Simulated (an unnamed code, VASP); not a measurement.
**Co, level by level in two programs**

```
Co
1.0
     2.42154    0.00000    0.00000
    -1.21077    2.09711    0.00000
     0.00000    0.00000    3.93906
Co
2
Cartesian
  1.2108 0.6990 2.9543
  0.0000 1.3981 0.9848
```

Single points on this cell with VASP 6.6.1 and the unnamed code. Each row is one pair of runs. Alike in all rows: spin: collinear, typed start; k mesh: 12 × 12 × 7; smearing: fermi-dirac, width 0.05 eV; the unnamed code's potentials, cutoff: unnamed-code PAW, 420 eV.

```csv
level,"VASP's potentials, cutoff","gap on the k mesh at the Fermi level (eV), VASP","gap on the k mesh at the Fermi level (eV), the unnamed code","net moment per atom (μB), VASP","net moment per atom (μB), the unnamed code"
RPBE+D4,"VASP PAW PBE potentials, release 64 (Co_sv), 690 eV",none,none,1.54,1.54
PBE exchange alone,"VASP PAW PBE potentials, release 64 (Co_sv), 690 eV",none,none,1.60,1.60
LDA,"VASP PAW LDA potentials, release 64 (Co_sv), 690 eV",none,none,1.48,1.49
```

Net moment per atom (μB): the two programs differ by at most 0.01.

A gap of «none» marks a metal or a gap that the smearing closes.

The hosts were shared, and the unnamed code was a development build.
